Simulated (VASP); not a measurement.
# KCrP3 (C2/m) in VASP: single point with LDA

Aim: the single point of KCrP3 with LDA.

Everything below comes from runs of VASP 6.6.1. Logs are shortened: lines on timing, memory, paths and dates and some standing lists are left out, and cuts for length are marked.

## (1) The cell of the first run

The structure is monoclinic, space group C2/m (No. 12). Conventional cell: a = 8.588 Å, b = 9.233 Å, c = 6.273 Å, α = 90.00°, β = 133.11°, γ = 90.00°. P (site symmetry m) has 2 Cr at 2.13 to 2.47 Å within 2.8 Å. P (site symmetry 2) has 2 Cr at 2.13 to 2.49 Å within 2.8 Å. Within 2.9 Å of P (site symmetry m) lie 2 Cr at 2.15 to 2.17 Å. Within 2.8 Å of Cr (site symmetry 2/m) lie 6 P at 2.13 to 2.49 Å. Within 2.8 Å of Cr (site symmetry 2/m) lie 6 P at 2.13 to 2.47 Å. K (site symmetry 2) has 12 P at 3.00 to 3.45 Å and 8 Cr at 3.89 to 3.91 Å within 4.0 Å.

## (2) Single point, LDA

Contents of INCAR:

```
SYSTEM = KCrP3
PREC = Accurate
ENCUT = 500
EDIFF = 1E-6
ISMEAR = -1
SIGMA = 0.1
LREAL = .False.
LASPH = .True.
NELM = 120
ALGO = Normal
ISIF = 2
LWAVE = .False.
LCHARG = .False.
GGA = CA
NBANDS = 47
NELECT = 71.0
GGA_COMPAT = .False.
```

Contents of KPOINTS:

```
regular mesh
0
Gamma
  6 5 5
  0 0 0
```

Contents of POSCAR:

```
KCrP3
1.0
   -0.4038860000      6.2693120000      0.0000000000
    2.9345000000      3.1346560000      4.6162900000
    2.9345000000      3.1346560000     -4.6162900000
P Cr K
6 2 2
Direct
    0.9630000000      0.2390000000      0.2390000000
    0.0370000000      0.7610000000      0.7610000000
    0.5000000000      0.2305000000      0.7695000000
    0.5000000000      0.7695000000      0.2305000000
    0.4420000000      0.2780000000      0.2780000000
    0.5580000000      0.7220000000      0.7220000000
    0.5000000000      0.5000000000      0.5000000000
    0.5000000000      0.0000000000      0.0000000000
    0.0000000000      0.2516000000      0.7484000000
    0.0000000000      0.7484000000      0.2516000000
```

Potentials or basis: VASP PAW LDA potentials, release 64 (P, Cr_pv, K_sv).

The run is started by

```console
> cat potpaw_LDA.64/P/POTCAR potpaw_LDA.64/Cr_pv/POTCAR potpaw_LDA.64/K_sv/POTCAR > POTCAR
> mpirun -np 1 vasp_std > vasp.out
```

OUTCAR:

```text
SYSTEM = KCrP3
   PREC = Accurate
   ENCUT = 500
   EDIFF = 1E-6
   ISMEAR = -1
   LREAL = .False.
   LASPH = .True.
   NELM = 120
   ISIF = 2
   GGA = CA
   NELECT = 71.0

 ion  position               nearest neighbor table
   1  0.963  0.239  0.239-   7 2.13   8 2.47   9 3.00  10 3.00   9 3.32  10 3.32
   2  0.037  0.761  0.761-   7 2.13   8 2.47  10 3.00   9 3.00   9 3.32  10 3.32
   3  0.500  0.230  0.770-   8 2.13   7 2.49  10 3.14  10 3.14   9 3.15   9 3.15
   4  0.500  0.770  0.230-   8 2.13   7 2.49   9 3.14   9 3.14  10 3.15  10 3.15
   5  0.442  0.278  0.278-   8 2.15   7 2.17   9 3.06  10 3.06
   6  0.558  0.722  0.722-   8 2.15   7 2.17   9 3.06  10 3.06
   7  0.500  0.500  0.500-   1 2.13   2 2.13   5 2.17   6 2.17   3 2.49   4 2.49
   8  0.500  0.000  0.000-   3 2.13   4 2.13   5 2.15   6 2.15   2 2.47   1 2.47
   9  0.000  0.252  0.748-   1 3.00   2 3.00   5 3.06   6 3.06   4 3.14   4 3.14   3 3.15   3 3.15
                             1 3.32   2 3.32
  10  0.000  0.748  0.252-   1 3.00   2 3.00   5 3.06   6 3.06   3 3.14   3 3.14   4 3.15   4 3.15
                             1 3.32   2 3.32

  LATTYP: Found a base centered monoclinic cell.
 ALAT       =     8.5877490621
 B/A-ratio  =     1.0750873056
 C/A-ratio  =     0.7304458892
 COS(beta)  =    -0.6834154046

  Lattice vectors:

 A1 = (  -2.9345000000,  -3.1346560000,   4.6162900000)
 A2 = (  -2.9345000000,  -3.1346560000,  -4.6162900000)
 A3 = (   6.2728860000,   0.0000000000,   0.0000000000)

Analysis of symmetry for initial positions (statically):
=====================================================================
 Subroutine PRICEL returns:
 Original cell was already a primitive cell.

 Routine SETGRP: Setting up the symmetry group for a
 base centered monoclinic supercell.

 Subroutine GETGRP returns: Found  4 space group operations
 (whereof  4 operations were pure point group operations)
 out of a pool of  4 trial point group operations.

The static configuration has the point symmetry C_2h.

Analysis of symmetry for dynamics (positions and initial velocities):
=====================================================================
 Subroutine PRICEL returns:
 Original cell was already a primitive cell.

 Routine SETGRP: Setting up the symmetry group for a
 base centered monoclinic supercell.

 Subroutine GETGRP returns: Found  4 space group operations
 (whereof  4 operations were pure point group operations)
 out of a pool of  4 trial point group operations.

The dynamic configuration has the point symmetry C_2h.

 Subroutine INISYM returns: Found  4 space group operations
 (whereof  4 operations are pure point group operations),
 and found     1 'primitive' translations

----------------------------------------------------------------------------------------

                                     Primitive cell

  volume of cell :     181.5434

  direct lattice vectors                    reciprocal lattice vectors
    -0.403886000  6.269312000  0.000000000    -0.159416256  0.149237110  0.000000000
     2.934500000  3.134656000  4.616290000     0.159416256  0.010270025  0.108312086
     2.934500000  3.134656000 -4.616290000     0.159416256  0.010270025 -0.108312086

  length of vectors
     6.282308243  6.304561194  6.304561194     0.218369544  0.193003948  0.193003948

  position of ions in fractional coordinates (direct lattice)
     0.963000000  0.239000000  0.239000000
     0.037000000  0.761000000  0.761000000
     0.500000000  0.230500000  0.769500000
     0.500000000  0.769500000  0.230500000
     0.442000000  0.278000000  0.278000000
     0.558000000  0.722000000  0.722000000
     0.500000000  0.500000000  0.500000000
     0.500000000  0.000000000  0.000000000
     0.000000000  0.251600000  0.748400000
     0.000000000  0.748400000  0.251600000

  ion indices of the primitive-cell ions
   primitive index   ion index
                 1           1
                 2           2
                 3           3
                 4           4
                 5           5
                 6           6
                 7           7
                 8           8
                 9           9
                10          10

----------------------------------------------------------------------------------------

 KPOINTS: regular mesh

Automatic generation of k-mesh.
 Grid dimensions read from file:
 generate k-points for:    6    5    5

 Generating k-lattice:

  Cartesian coordinates                     Fractional coordinates (reciprocal lattice)
    -0.026569376  0.024872852  0.000000000     0.166666667  0.000000000  0.000000000
     0.031883251  0.002054005  0.021662417     0.000000000  0.200000000  0.000000000
     0.031883251  0.002054005 -0.021662417     0.000000000  0.000000000  0.200000000

  Length of vectors
     0.036394924  0.038600790  0.038600790

  Shift w.r.t. Gamma in fractional coordinates (k-lattice)
     0.000000000  0.000000000  0.000000000

 Subroutine IBZKPT returns following result:
 ===========================================

 Found     48 irreducible k-points:

 Following reciprocal coordinates:
            Coordinates               Weight
  0.000000  0.000000  0.000000      1.000000
  0.166667 -0.000000 -0.000000      2.000000
  0.333333  0.000000  0.000000      2.000000
  0.500000  0.000000  0.000000      1.000000
  0.000000  0.200000  0.000000      4.000000
  0.166667  0.200000  0.000000      4.000000
[... 16 lines left out ...]
  0.000000  0.400000  0.200000      4.000000
  0.166667  0.400000  0.200000      4.000000
 [... further k-points ...]
   k-points           NKPTS =     48   k-points in BZ     NKDIM =     48   number of bands    NBANDS=     47
   number of dos      NEDOS =    301   number of ions     NIONS =     10
   total plane-waves  NPLWV = 110592
   dimension x,y,z NGX =    48 NGY =   48 NGZ =   48
   dimension x,y,z NGXF=    96 NGYF=   96 NGZF=   96
   ions per type =               6   2   2
   NGX,Y,Z   is equivalent  to a cutoff of  12.70, 12.66, 12.66 a.u.
   NGXF,Y,Z  is equivalent  to a cutoff of  25.40, 25.31, 25.31 a.u.
 SYSTEM =  KCrP3
   PREC   = accura    normal or accurate (medium, high low for compatibility)
   ISTART =      0    job   : 0-new  1-cont  2-samecut
   ICHARG =      2    charge: 1-file 2-atom 10-const
   ISPIN  =      1    spin polarized calculation?
   LNONCOLLINEAR =      F non collinear calculations
   LSORBIT =      F    spin-orbit coupling
   LASPH  =      T    aspherical Exc in radial PAW
   ENCUT  =  500.0 eV  36.75 Ry    6.06 a.u.  11.45 11.49 11.49*2*pi/ulx,y,z
   NELM   =    120;   NELMIN=  2; NELMDL= -5     # of ELM steps
   EDIFF  = 0.1E-05   stopping-criterion for ELM
   LREAL  =      F    real-space projection
   EDIFFG = 0.1E-04   stopping-criterion for IOM
   NSW    =      0    number of steps for IOM
   IBRION =     -1    ionic relax: 0-MD 1-quasi-New 2-CG
   NFREE  =      0    steps in history (QN), initial steepest desc. (CG)
   ISIF   =      2    stress and relaxation
   ISYM   =      2    0-nonsym 1-usesym 2-fastsym
   POTIM  = 0.5000    time-step for ionic-motion
   TEBEG  =    0.0;   TEEND  =   0.0 temperature during run
   PSTRESS=    0.0 pullay stress
   NELECT =      71.0000    total number of electrons
   NUPDOWN=      -1.0000    fix difference up-down
   EMIN   =  10.00;   EMAX   =-10.00  energy-range for DOS
   EFERMI =   0.00;   METHOD = LEGACY
   ISMEAR =    -1;   SIGMA  =   0.10  broadening in eV -4-tet -1-fermi 0-gaus
   EFERMI_NEDOS =   21; number of points for ismear=-14 and -15
   IALGO  =     38    algorithm
   IMIX   =      4    mixing-type and parameters
     AMIX     =   0.40;   BMIX     =  1.00
     AMIX_MAG =   1.60;   BMIX_MAG =  1.00
  volume/ion in A,a.u.               =      18.15       122.51
  Fermi-wavevector in a.u.,A,eV,Ry     =   1.197202  2.262384 19.501135  1.433293
  Thomas-Fermi vector in A             =   2.333123
   LORBIT       =      0    0 simple, 1 ext, 2 COOP (PROOUT), +10 PAW based schemes
   GGA     = CA    functional components
   LHFCALC =     F    Hartree Fock is set to
   AEXX    =    0.0000 exact exchange contribution
   IVDW    =     0    specifies the selected vdW correction
   LEPSILON=     F    determine dielectric tensor
   LRPA    =     F    only Hartree local field effects (RPA)
 non-spin polarized calculation
  energy-cutoff  :      500.00
  volume of cell :      181.54
 maximum number of plane-waves:      4643
 NGX is ok and might be reduce to    48

 number of electron      70.9999993 magnetization

 Free energy of the ion-electron system (eV)
  ---------------------------------------------------
  ext. energy  EPLUGINS =         0.00000000
  ---------------------------------------------------
  free energy    TOTEN  =       -64.03190090 eV

  energy without entropy =      -63.75962907  energy(sigma->0) =      -63.89576498

 E-fermi :   5.5276     XC(G=0): -10.5236

 val. band max:        5.5146924350   @ k =   0.0000   0.0000   0.0000
 cond. band min:       5.5363579373   @ k =   0.5000  -0.4000   0.4000
 fundamental gap:      0.0216655023
 Fermi energy:         5.5275859794

 k-point     1 :       0.0000    0.0000    0.0000
  band No.  band energies     occupation
      1     -37.6800      2.00000
      2     -37.6224      2.00000
      3     -37.6098      2.00000
      4     -37.5783      2.00000
      5     -37.4647      2.00000
      6     -37.4106      2.00000
[... 39 lines left out ...]
     46       7.9778      0.00000
     47       9.3781      0.00000

 k-point     2 :       0.1667   -0.0000   -0.0000
  band No.  band energies     occupation
      1     -37.6800      2.00000
      2     -37.6224      2.00000
      3     -37.6097      2.00000
      4     -37.5783      2.00000
      5     -37.4647      2.00000
      6     -37.4106      2.00000
[... 1092 lines left out ...]
 k-point    24 :       0.1667    0.4000    0.2000
  band No.  band energies     occupation
      1     -37.6800      2.00000
      2     -37.6222      2.00000
      3     -37.6098      2.00000
      4     -37.5784      2.00000
      5     -37.4647      2.00000
      6     -37.4106      2.00000
[... 39 lines left out ...]
     46       8.2850      0.00000
     47       9.2062      0.00000

 [... further k-points ...]

------------------------ aborting loop because EDIFF is reached ----------------------------------------

  FORCE on cell =-STRESS in cart. coord.  units (eV):
  Direction    XX          YY          ZZ          XY          YZ          ZX
  --------------------------------------------------------------------------------------
  -------------------------------------------------------------------------------------
  Total       -6.8292394     -8.9673580     -9.8399219      2.5988875      0.0000000      0.0000000
  in kB      -60.2701899    -79.1397603    -86.8404112     22.9360007      0.0000000      0.0000000
  external PRESSURE =     -75.4167871 kB  Pullay stress =       0.0000000 kB

 VOLUME and BASIS-vectors are now :
 -----------------------------------------------------------------------------
  energy-cutoff  :      500.00
  volume of cell :      181.54
      direct lattice vectors                 reciprocal lattice vectors
    -0.403886000  6.269312000  0.000000000    -0.159416256  0.149237110  0.000000000
     2.934500000  3.134656000  4.616290000     0.159416256  0.010270025  0.108312086
     2.934500000  3.134656000 -4.616290000     0.159416256  0.010270025 -0.108312086

 POSITION                                       TOTAL-FORCE (eV/Angst)
 -----------------------------------------------------------------------------------
      1.01375      7.53571      0.00000        -1.249162      1.217908     -0.000000
      4.45137      5.00291      0.00000         1.249162     -1.217908     -0.000000
      2.73256      6.26931     -2.48818         0.000000      0.000000      1.903986
      2.73256      6.26931      2.48818         0.000000      0.000000     -1.903986
      1.45306      4.51390      0.00000        -0.065369      0.372574     -0.000000
      4.01205      8.02472      0.00000         0.065369     -0.372574     -0.000000
      2.73256      6.26931      0.00000         0.000000      0.000000     -0.000000
     -0.20194      3.13466      0.00000        -0.000000      0.000000     -0.000000
      2.93450      3.13466     -2.29337         0.000000      0.000000      0.054171
      2.93450      3.13466      2.29337         0.000000      0.000000     -0.054171
 -----------------------------------------------------------------------------------
    total drift:                                0.000000      0.000000     -0.000000

  FREE ENERGIE OF THE ION-ELECTRON SYSTEM (eV)
  ---------------------------------------------------
  free  energy   TOTEN  =       -64.0319008955 eV

  energy  without entropy=      -63.7596290729  energy(sigma->0) =      -63.89576498
```

It took 7.4 min on 1 thread of Intel Xeon 8481C, shared host; peak memory 0.47 GiB.

Results:

* Free energy: -64.0319 eV
* Largest force: 1.904 eV/Å

Forces on the atoms (eV/Å):
```
P   -1.249  1.218  0.000
P    1.249 -1.218  0.000
P    0.000  0.000  1.904
P    0.000  0.000 -1.904
P   -0.065  0.373  0.000
P    0.065 -0.373  0.000
Cr   0.000  0.000  0.000
Cr   0.000  0.000  0.000
K    0.000  0.000  0.054
K    0.000  0.000 -0.054
```

Levels at points of the mesh, in eV from the Fermi level:
```tsv
k point	band 32	band 33	band 34	band 35	band 36	band 37	band 38	band 39	band 40	band 41
(0.00, 0.00, 0.00)	-1.49	-0.16	-0.04	-0.01	0.12	0.23	0.87	0.91	0.97	1.65
(0.50, 0.00, 0.00)	-1.53	-1.49	-1.41	-0.88	-0.79	0.37	0.60	0.95	0.95	1.13
```

Caveat: the cell carries a net charge on a neutralising background, which shifts energy and pressure; the cell is charged against a uniform background, so pressure and absolute levels hang on convention; an odd number of electrons without spin polarisation forces a metal; a magnetic or distorted state may lie lower; the run has no spin polarisation. Spin polarisation is off, so any magnetic state and its effect on volume and gap are missing.
